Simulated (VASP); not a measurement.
W3C, 4 atoms in the cell. The structure is tetragonal, space group P4/mmm (No. 123). Conventional cell: a = 4.265 Å, b = 4.265 Å, c = 3.088 Å, α = 90.00°, β = 90.00°, γ = 90.00°. W (site symmetry mmm) has 10 W at 2.63 to 3.09 Å and 4 C at 2.63 Å within 3.5 Å. Within 3.5 Å of W (site symmetry 4/mmm) lie 10 W at 2.63 to 3.09 Å and 4 C at 3.02 Å. C (site symmetry 4/mmm) has 12 W at 2.63 to 3.02 Å and 2 C at 3.09 Å within 3.5 Å. 

- Program: VASP 6.6.1
- Task: single point
- Functional: PBE
- Potentials or basis: VASP PAW PBE potentials, release 64 (W_sv, C)
- Cutoff: 520 eV
- k mesh: 6 × 6 × 6
- Occupations: gaussian, width 0.1 eV
- Spin: no spin polarisation
- Dipole correction: no
- Further INCAR settings: ALGO = Normal; EDIFF = 1e-07; NBANDS = 31

Potentials or basis: VASP PAW PBE potentials, release 64 (W_sv, C).

The run is started by

```sh
$ cat potpaw_PBE.64/W_sv/POTCAR potpaw_PBE.64/C/POTCAR > POTCAR
$ mpirun -np 1 vasp_std > vasp.out
```

Hardware: 1 thread of Intel(R) Xeon(R) 6975P-C (Granite Rapids), on a shared host.

Question: How long does it take, and how much memory?

Answer: It took 21 s on 1 thread of Intel(R) Xeon(R) 6975P-C (Granite Rapids), with other jobs on the host, peak memory 0.19 GiB. Counts: scf iterations 16, k points 40.
